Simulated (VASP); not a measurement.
Write the native input for VASP 6.6.1 that does the following.

```
Task                   : single point
Functional             : PBE
Potentials or basis    : VASP PAW PBE potentials, release 64 (Ti_sv, Te, W_sv)
Cutoff                 : 500 eV
k mesh                 : 4 × 4 × 4
Occupations            : gaussian, width 0.1 eV
Spin                   : collinear spin
Starting moments       : [1.0, 0.0, 0.0, 0.0, 0.0] μB
Dipole correction      : no
Further INCAR settings : ALGO = Normal; EDIFF = 1e-06; NBANDS = 42
```

The structure of TiTeW3 lies in POSCAR:

```
TiTeW3
1.0
    4.8432959626      0.0000000000      0.0000000000
    0.0000000000      4.8432959626      0.0000000000
    0.0000000000      0.0000000000      4.8432959626
Ti Te W
1 1 3
Direct
    0.0000000000      0.0000000000      0.0000000000
    0.5000000000      0.5000000000      0.5000000000
    0.0000000000      0.5000000000      0.5000000000
    0.5000000000      0.0000000000      0.5000000000
    0.5000000000      0.5000000000      0.0000000000
```

The cell was built from a structure type or drawn by symmetry, and may not be a known phase.

These files were run (other wordings do the same):

INCAR

```
SYSTEM = TiTeW3
  ALGO = Normal
  EDIFF = 1E-6
  ENCUT = 500
  GGA = PE
  GGA_COMPAT = .FALSE.
  ISIF = 2
  ISMEAR = 0
  ISPIN = 2
  LASPH = .TRUE.
  LCHARG = .FALSE.
  LMAXMIX = 4
  LORBIT = 11
  LREAL = .FALSE.
  LWAVE = .FALSE.
  MAGMOM = 1 0 0 0 0
  NBANDS = 42
  NELM = 200
  PREC = Accurate
  SIGMA = 0.1
```

KPOINTS

```
k-points
0
G
  4 4 4
  0 0 0
```

Potentials or basis: VASP PAW PBE potentials, release 64 (Ti_sv, Te, W_sv).

Command:

```console
$ cat potpaw_PBE.64/Ti_sv/POTCAR potpaw_PBE.64/Te/POTCAR potpaw_PBE.64/W_sv/POTCAR > POTCAR
$ mpirun -np 1 vasp_std > vasp.out
```

It gave:

| Quantity | Value |
| --- | --- |
| Pressure | 0.1 GPa |
| Band gap on the k mesh | zero (filled and empty bands overlap) |
| Net moment | -0.04 μB per cell |
| Valence electrons inside the program's atomic spheres | Ti 9.85; Te 4.01; W 11.92 |

Caveat: spin-orbit coupling is left out, which moves the levels of the heavy elements.

Run time: 60 s on 1 thread of Intel(R) Xeon(R) Platinum 8488C (Sapphire Rapids), on a shared host, peak memory 0.28 GiB.
